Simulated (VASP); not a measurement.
Wanted: the native input for a VASP 6.6.1 run.

```yaml
Task: single point
Functional: PBEsol
Potentials_or_basis: VASP PAW PBE potentials, release 64 (Gd)
Cutoff: 520 eV
k_mesh: 10 × 10 × 10
Occupations: fermi-dirac, width 0.1 eV
Spin: collinear spin, ferromagnetic start
Starting_moments: "[4.9] μB"
Dipole_correction: no
Further_INCAR_settings: ALGO = Normal; EDIFF = 1e-06; NBANDS = 19
```

The structure of Gd lies in POSCAR:

```
Gd
1.0
    0.0000000000      2.5858190000      2.5858190000
    2.5858190000      0.0000000000      2.5858190000
    2.5858190000      2.5858190000      0.0000000000
Gd
1
Direct
    0.0000000000      0.0000000000      0.0000000000
```

This isn't the form of Gd at room conditions, which is hcp.

One way to write it, as run:

INCAR

```
ALGO     = Normal         # electronic algorithm
EDIFF    = 1E-6           # SCF threshold, eV
ENCUT    = 520            # plane-wave cutoff, eV
GGA      = PS             # functional
ISIF     = 2              # what is computed and relaxed
ISMEAR   = -1             # smearing method
ISPIN    = 2              # spin polarisation
LASPH    = True           # aspherical terms in the spheres
LCHARG   = False          # write CHGCAR
LMAXMIX  = 6              # l up to which the mixer works
LORBIT   = 11             # projections on sites
LREAL    = False          # projectors in reciprocal space
LWAVE    = False          # write WAVECAR
MAGMOM   = 4.9            # initial moments
NBANDS   = 19             # bands
NELM     = 150            # most SCF steps
PREC     = Accurate       # precision mode
SIGMA    = 0.1            # smearing width, eV
```

KPOINTS

```
k-points
0
Gamma
  10 10 10
```

Potentials or basis: VASP PAW PBE potentials, release 64 (Gd).

Command:

```console
$ cat potpaw_PBE.64/Gd/POTCAR > POTCAR
$ mpirun -np 1 vasp_std > vasp.out
```

It gave:

```
Pressure                                              : -2.8 GPa
Net moment                                            : 7.46 μB per cell
Site moments                                          : Gd +6.91 μB
Valence electrons inside the program's atomic spheres : Gd 15.18
```

Caveat: the PAW data sets were made with another functional, which shifts forces and pressure a little.

It took 2.5 min on 1 thread of Intel Xeon 8481C, on a shared host, peak memory 0.21 GiB.
